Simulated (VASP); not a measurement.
# CaMg2F (P6_3/mmc) in VASP: single point with PBE

Aim: the single point of CaMg2F with PBE.

All numbers are computed with VASP 6.6.1; they aren't measurements. Logs are shortened: lines on timing, memory, paths and dates and some standing lists are left out, and cuts for length are marked.

## Step 1: The cell of the first run

The structure is hexagonal, space group P6_3/mmc (No. 194). Conventional cell: a = 3.468 Å, b = 3.468 Å, c = 17.158 Å, α = 90.00°, β = 90.00°, γ = 120.00°. Ca (site symmetry -6m2) has 6 Mg at 3.41 Å and 6 Ca at 3.47 Å and 2 F at 4.29 Å within 4.5 Å. Within 3.5 Å of Mg (site symmetry 3m) lie 3 F at 2.52 Å and 3 Ca at 3.41 Å and 6 Mg at 3.47 Å. Within 3.3 Å of F (site symmetry -3m) lie 6 Mg at 2.52 Å.

The cell was built from a structure type or drawn by symmetry, and may not be a known phase.

## Step 2: Single point, PBE

INCAR

```
PREC = Accurate ; ENCUT = 520
EDIFF = 1E-7 ; ISMEAR = 0
SIGMA = 0.1 ; LREAL = F
LASPH = T ; NELM = 100
ALGO = Fast ; ISIF = 2
LWAVE = F ; LCHARG = F
GGA = PE ; NBANDS = 31
```

KPOINTS

```
regular mesh
0
Gamma
  12 12 4
```

POSCAR

```
CaMg2F
1.0
    3.4678322211      0.0000000000      0.0000000000
   -1.7339161105      3.0032307995      0.0000000000
    0.0000000000      0.0000000000     17.1583415445
Ca Mg F
2 4 2
Direct
    0.0000000000      0.0000000000      0.2500000000
    0.0000000000      0.0000000000      0.7500000000
    0.3333333333      0.6666666667      0.0889781893
    0.6666666667      0.3333333333      0.5889781893
    0.3333333333      0.6666666667      0.4110218107
    0.6666666667      0.3333333333      0.9110218107
    0.0000000000      0.0000000000      0.0000000000
    0.0000000000      0.0000000000      0.5000000000
```

Potentials or basis: VASP PAW PBE potentials, release 64 (Ca_sv, Mg, F).

Launch:

```bash
$ cat potpaw_PBE.64/Ca_sv/POTCAR potpaw_PBE.64/Mg/POTCAR potpaw_PBE.64/F/POTCAR > POTCAR
$ mpirun -np 1 vasp_std > vasp.out
```

OUTCAR:

```text
PREC = Accurate
   ENCUT = 520
   EDIFF = 1E-7
   ISMEAR = 0
   LREAL = F
   LASPH = T
   NELM = 100
   ISIF = 2
   GGA = PE

 ion  position               nearest neighbor table
   1  0.000  0.000  0.250-   3 3.41   5 3.41   3 3.41   5 3.41   3 3.41   5 3.41
   2  0.000  0.000  0.750-   4 3.41   6 3.41   4 3.41   6 3.41   4 3.41   6 3.41
   3  0.333  0.667  0.089-   7 2.52   7 2.52   7 2.52   1 3.41   1 3.41   1 3.41   6 3.65   6 3.65
                             6 3.65
   4  0.667  0.333  0.589-   8 2.52   8 2.52   8 2.52   2 3.41   2 3.41   2 3.41   5 3.65   5 3.65
                             5 3.65
   5  0.333  0.667  0.411-   8 2.52   8 2.52   8 2.52   1 3.41   1 3.41   1 3.41   4 3.65   4 3.65
                             4 3.65
   6  0.667  0.333  0.911-   7 2.52   7 2.52   7 2.52   2 3.41   2 3.41   2 3.41   3 3.65   3 3.65
                             3 3.65
   7  0.000  0.000  0.000-   3 2.52   6 2.52   3 2.52   6 2.52   6 2.52   3 2.52
   8  0.000  0.000  0.500-   4 2.52   5 2.52   5 2.52   4 2.52   4 2.52   5 2.52

  LATTYP: Found a hexagonal cell.
 ALAT       =     3.4678322211
 C/A-ratio  =     4.9478580423

  Lattice vectors:

 A1 = (   3.4678322211,   0.0000000000,   0.0000000000)
 A2 = (  -1.7339161105,   3.0032307995,   0.0000000000)
 A3 = (   0.0000000000,   0.0000000000,  17.1583415445)

Analysis of symmetry for initial positions (statically):
=====================================================================
 Subroutine PRICEL returns:
 Original cell was already a primitive cell.

 Routine SETGRP: Setting up the symmetry group for a
 hexagonal supercell.

 Subroutine GETGRP returns: Found 24 space group operations
 (whereof 12 operations were pure point group operations)
 out of a pool of 24 trial point group operations.

The static configuration has the point symmetry D_3d.
 The point group associated with its full space group is D_6h.

Analysis of symmetry for dynamics (positions and initial velocities):
=====================================================================
 Subroutine PRICEL returns:
 Original cell was already a primitive cell.

 Routine SETGRP: Setting up the symmetry group for a
 hexagonal supercell.

 Subroutine GETGRP returns: Found 24 space group operations
 (whereof 12 operations were pure point group operations)
 out of a pool of 24 trial point group operations.

The dynamic configuration has the point symmetry D_3d.
 The point group associated with its full space group is D_6h.

 Subroutine INISYM returns: Found 24 space group operations
 (whereof 12 operations are pure point group operations),
 and found     1 'primitive' translations

----------------------------------------------------------------------------------------

                                     Primitive cell

  volume of cell :     178.6990

  direct lattice vectors                    reciprocal lattice vectors
     3.467832221  0.000000000  0.000000000     0.288364585  0.166487371  0.000000000
    -1.733916111  3.003230799  0.000000000     0.000000000  0.332974742  0.000000000
     0.000000000  0.000000000 17.158341545     0.000000000  0.000000000  0.058280691

  length of vectors
     3.467832221  3.467832221 17.158341545     0.332974742  0.332974742  0.058280691

  position of ions in fractional coordinates (direct lattice)
     0.000000000  0.000000000  0.250000000
     0.000000000  0.000000000  0.750000000
     0.333333333  0.666666667  0.088978189
     0.666666667  0.333333333  0.588978189
     0.333333333  0.666666667  0.411021811
     0.666666667  0.333333333  0.911021811
     0.000000000  0.000000000  0.000000000
     0.000000000  0.000000000  0.500000000

  ion indices of the primitive-cell ions
   primitive index   ion index
                 1           1
                 2           2
                 3           3
                 4           4
                 5           5
                 6           6
                 7           7
                 8           8

----------------------------------------------------------------------------------------

 KPOINTS: regular mesh

Automatic generation of k-mesh.
 Grid dimensions read from file:
 generate k-points for:   12   12    4

 Generating k-lattice:

  Cartesian coordinates                     Fractional coordinates (reciprocal lattice)
     0.024030382  0.013873948  0.000000000     0.083333333 -0.000000000  0.000000000
     0.000000000  0.027747895  0.000000000     0.000000000  0.083333333  0.000000000
     0.000000000  0.000000000  0.014570173     0.000000000  0.000000000  0.250000000

  Length of vectors
     0.027747895  0.027747895  0.014570173

  Shift w.r.t. Gamma in fractional coordinates (k-lattice)
     0.000000000  0.000000000  0.000000000

 Subroutine IBZKPT returns following result:
 ===========================================

 Found     57 irreducible k-points:

 Following reciprocal coordinates:
            Coordinates               Weight
  0.000000  0.000000  0.000000      1.000000
  0.083333 -0.000000  0.000000      6.000000
  0.166667 -0.000000  0.000000      6.000000
  0.250000 -0.000000  0.000000      6.000000
  0.333333 -0.000000  0.000000      6.000000
  0.416667 -0.000000  0.000000      6.000000
[... 16 lines left out ...]
  0.250000 -0.000000  0.250000     12.000000
  0.333333 -0.000000  0.250000     12.000000
 [... further k-points ...]
   k-points           NKPTS =     57   k-points in BZ     NKDIM =     57   number of bands    NBANDS=     31
   number of dos      NEDOS =    301   number of ions     NIONS =      8
   total plane-waves  NPLWV = 100352
   dimension x,y,z NGX =    28 NGY =   28 NGZ =  128
   dimension x,y,z NGXF=    56 NGYF=   56 NGZF=  256
   ions per type =               2   4   2
   NGX,Y,Z   is equivalent  to a cutoff of  13.42, 13.42, 12.40 a.u.
   NGXF,Y,Z  is equivalent  to a cutoff of  26.85, 26.85, 24.80 a.u.
 SYSTEM =  unknown system
   PREC   = accura    normal or accurate (medium, high low for compatibility)
   ISTART =      0    job   : 0-new  1-cont  2-samecut
   ICHARG =      2    charge: 1-file 2-atom 10-const
   ISPIN  =      1    spin polarized calculation?
   LNONCOLLINEAR =      F non collinear calculations
   LSORBIT =      F    spin-orbit coupling
   LASPH  =      T    aspherical Exc in radial PAW
   ENCUT  =  520.0 eV  38.22 Ry    6.18 a.u.   6.45  6.45 31.90*2*pi/ulx,y,z
   NELM   =    100;   NELMIN=  2; NELMDL= -5     # of ELM steps
   EDIFF  = 0.1E-06   stopping-criterion for ELM
   LREAL  =      F    real-space projection
   EDIFFG = 0.1E-05   stopping-criterion for IOM
   NSW    =      0    number of steps for IOM
   IBRION =     -1    ionic relax: 0-MD 1-quasi-New 2-CG
   NFREE  =      0    steps in history (QN), initial steepest desc. (CG)
   ISIF   =      2    stress and relaxation
   ISYM   =      2    0-nonsym 1-usesym 2-fastsym
   POTIM  = 0.5000    time-step for ionic-motion
   TEBEG  =    0.0;   TEEND  =   0.0 temperature during run
   PSTRESS=    0.0 pullay stress
   NELECT =      42.0000    total number of electrons
   NUPDOWN=      -1.0000    fix difference up-down
   EMIN   =  10.00;   EMAX   =-10.00  energy-range for DOS
   EFERMI =   0.00;   METHOD = LEGACY
   ISMEAR =     0;   SIGMA  =   0.10  broadening in eV -4-tet -1-fermi 0-gaus
   EFERMI_NEDOS =   21; number of points for ismear=-14 and -15
   IALGO  =     68    algorithm
   IMIX   =      4    mixing-type and parameters
     AMIX     =   0.40;   BMIX     =  1.00
     AMIX_MAG =   1.60;   BMIX_MAG =  1.00
  volume/ion in A,a.u.               =      22.34       150.74
  Fermi-wavevector in a.u.,A,eV,Ry     =   1.010300  1.909191 13.887563  1.020707
  Thomas-Fermi vector in A             =   2.143281
   LORBIT       =      0    0 simple, 1 ext, 2 COOP (PROOUT), +10 PAW based schemes
   GGA     = PE    functional components
   LHFCALC =     F    Hartree Fock is set to
   AEXX    =    0.0000 exact exchange contribution
   IVDW    =     0    specifies the selected vdW correction
   LEPSILON=     F    determine dielectric tensor
   LRPA    =     F    only Hartree local field effects (RPA)
 non-spin polarized calculation
 RMM-DIIS sequential band-by-band and
 Gauss-broadening in eV      SIGMA  =   0.10
  energy-cutoff  :      520.00
  volume of cell :      178.70
 maximum number of plane-waves:      4866
 NGX is ok and might be reduce to    28
   NGX = 13   NGY = 13   NGZ = 63

 number of electron      41.9999998 magnetization

 Free energy of the ion-electron system (eV)
  ---------------------------------------------------
  ext. energy  EPLUGINS =         0.00000000
  ---------------------------------------------------
  free energy    TOTEN  =       -21.20814774 eV

  energy without entropy =      -21.18537916  energy(sigma->0) =      -21.19676345

 E-fermi :   3.1167     XC(G=0):  -8.5753

 val. band max:        3.1131180711   @ k =   0.3333  -0.0000   0.0000
 cond. band min:       3.1225658843   @ k =   0.4167  -0.0000   0.2500
 fundamental gap:      0.0094478132
 Fermi energy:         3.1167359528

 k-point     1 :       0.0000    0.0000    0.0000
  band No.  band energies     occupation
      1     -38.3005      2.00000
      2     -38.3005      2.00000
      3     -22.1736      2.00000
      4     -22.1733      2.00000
      5     -19.3083      2.00000
      6     -19.3082      2.00000
[... 23 lines left out ...]
     30       7.4110      0.00000
     31       7.4145      0.00000

 k-point     2 :       0.0833   -0.0000    0.0000
  band No.  band energies     occupation
      1     -38.2975      2.00000
      2     -38.2975      2.00000
      3     -22.1669      2.00000
      4     -22.1669      2.00000
      5     -19.3044      2.00000
      6     -19.3043      2.00000
[... 23 lines left out ...]
     30       7.2900      0.00000
     31       7.3431      0.00000

 k-point     3 :       0.1667   -0.0000    0.0000
  band No.  band energies     occupation
      1     -38.2894      2.00000
      2     -38.2894      2.00000
      3     -22.1494      2.00000
      4     -22.1493      2.00000
      5     -19.2937      2.00000
      6     -19.2936      2.00000
[... 23 lines left out ...]
     30       6.8118      0.00000
     31       7.1805      0.00000

 k-point     4 :       0.2500   -0.0000    0.0000
  band No.  band energies     occupation
      1     -38.2784      2.00000
      2     -38.2783      2.00000
      3     -22.1252      2.00000
      4     -22.1251      2.00000
      5     -19.3541      2.00000
      6     -19.3541      2.00000
[... 23 lines left out ...]
     30       6.9550      0.00000
     31       6.9786      0.00000

 k-point     5 :       0.3333   -0.0000    0.0000
  band No.  band energies     occupation
      1     -38.2672      2.00000
      2     -38.2672      2.00000
      3     -22.1008      2.00000
      4     -22.1005      2.00000
      5     -19.4427      2.00000
      6     -19.4427      2.00000
[... 23 lines left out ...]
     30       6.7879      0.00000
     31       7.4830      0.00000
[... 542 lines left out ...]
     30       6.7150      0.00000
     31       7.3516      0.00000

 k-point    22 :       0.1667   -0.0000    0.2500
  band No.  band energies     occupation
      1     -38.2894      2.00000
      2     -38.2894      2.00000
      3     -22.1494      2.00000
      4     -22.1493      2.00000
      5     -19.2937      2.00000
      6     -19.2936      2.00000
[... 23 lines left out ...]
     30       6.5158      0.00000
     31       7.1886      0.00000

 k-point    23 :       0.2500   -0.0000    0.2500
  band No.  band energies     occupation
      1     -38.2784      2.00000
      2     -38.2783      2.00000
      3     -22.1252      2.00000
      4     -22.1251      2.00000
      5     -19.3541      2.00000
      6     -19.3541      2.00000
[... 23 lines left out ...]
     30       6.9245      0.00000
     31       6.9822      0.00000

 k-point    24 :       0.3333   -0.0000    0.2500
  band No.  band energies     occupation
      1     -38.2672      2.00000
      2     -38.2672      2.00000
      3     -22.1007      2.00000
      4     -22.1006      2.00000
      5     -19.4427      2.00000
      6     -19.4427      2.00000
[... 23 lines left out ...]
     30       6.7875      0.00000
     31       7.4142      0.00000

 [... further k-points ...]

------------------------ aborting loop because EDIFF is reached ----------------------------------------

  FORCE on cell =-STRESS in cart. coord.  units (eV):
  Direction    XX          YY          ZZ          XY          YZ          ZX
  --------------------------------------------------------------------------------------
  -------------------------------------------------------------------------------------
  Total       -0.1575637     -0.1575637     -0.1198833     -0.0000000     -0.0000000     -0.0000000
  in kB       -1.4126824     -1.4126824     -1.0748482     -0.0000000     -0.0000000     -0.0000000
  external PRESSURE =      -1.3000710 kB  Pullay stress =       0.0000000 kB

 VOLUME and BASIS-vectors are now :
 -----------------------------------------------------------------------------
  energy-cutoff  :      520.00
  volume of cell :      178.70
      direct lattice vectors                 reciprocal lattice vectors
     3.467832221  0.000000000  0.000000000     0.288364585  0.166487371  0.000000000
    -1.733916111  3.003230799  0.000000000     0.000000000  0.332974742  0.000000000
     0.000000000  0.000000000 17.158341545     0.000000000  0.000000000  0.058280691

 POSITION                                       TOTAL-FORCE (eV/Angst)
 -----------------------------------------------------------------------------------
      0.00000      0.00000      4.28959        -0.000000      0.000000     -0.000000
      0.00000      0.00000     12.86876         0.000000     -0.000000      0.000000
     -0.00000      2.00215      1.52672        -0.000000      0.000000     -0.006483
      1.73392      1.00108     10.10589         0.000000      0.000000     -0.006483
     -0.00000      2.00215      7.05245        -0.000000     -0.000000      0.006483
      1.73392      1.00108     15.63162         0.000000     -0.000000      0.006483
      0.00000      0.00000      0.00000        -0.000000      0.000000      0.000000
      0.00000      0.00000      8.57917        -0.000000      0.000000      0.000000
 -----------------------------------------------------------------------------------
    total drift:                               -0.000000      0.000000      0.000000

  FREE ENERGIE OF THE ION-ELECTRON SYSTEM (eV)
  ---------------------------------------------------
  free  energy   TOTEN  =       -21.2081477394 eV

  energy  without entropy=      -21.1853791572  energy(sigma->0) =      -21.19676345
```

Run time: 18 min. Hardware: 1 thread of Intel Xeon Platinum 8559C (Emerald Rapids), shared host; peak memory 0.5 GiB.

What came out:

* Free energy: -21.2081 eV
* Pressure: -0.1 GPa
* Largest force: 0.006 eV/Å
* Band gap on the k mesh: zero (bands 21 and 22 overlap by 1.94 eV)

Forces in eV/Å, atoms in the order of the input:
```
Ca   0.000  0.000  0.000
Ca   0.000  0.000  0.000
Mg   0.000  0.000 -0.006
Mg   0.000  0.000 -0.006
Mg   0.000  0.000  0.006
Mg   0.000  0.000  0.006
F    0.000  0.000  0.000
F    0.000  0.000  0.000
```
